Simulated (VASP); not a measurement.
I:

```
I
1.0
     0.00000    2.54000    2.54000
     2.54000    0.00000    2.54000
     2.54000    2.54000    0.00000
I
1
Direct
  0.00000 0.00000 0.00000
```

```yaml
Program: VASP 6.6.1
Task: relaxation of cell and atoms
Functional: PBE
Potentials_or_basis: VASP PAW PBE potentials, release 64 (I)
Cutoff: 500 eV
k_mesh: 8 × 8 × 8
Occupations: gaussian, width 0.02 eV
Spin: no spin polarisation
```

At the start: pressure 1.9 GPa; volume 32.77 Å³/atom.

Q: How do energy, volume and symmetry change on relaxing?

A: Over 3 steps the energy falls by 12.4 meV/atom and the volume is 35.10 Å³/atom (+7.1 %); space group Fm-3m (No. 225, to 0.1 Å) before and after.

Step by step:
```tsv
step	energy change (eV)	largest force (eV/Å)	pressure (GPa)	volume (Å³)
1	0.0000	0.0000	1.86	32.77
2	-0.0120	0.0000	0.32	34.61
3	-0.0124	0.0000	-0.02	35.10
```

Final structure:
```yaml
crystal:
  lattice:
    - [0.00000, 2.59873, 2.59873]
    - [2.59873, 0.00000, 2.59873]
    - [2.59873, 2.59873, 0.00000]
  atoms:
    - { symbol: I, position: [0.00000, 0.00000, 0.00000] }
```

Caveat: an odd number of electrons without spin polarisation forces a metal; a magnetic or distorted state may lie lower.

Run time: the PBE cell relaxation behind this needed 14 s on one MPI rank of Intel Xeon Platinum 8488C (Sapphire Rapids). Launch command: `mpirun -np 1 vasp_std > vasp.out`. The host was shared, so the time is rough.
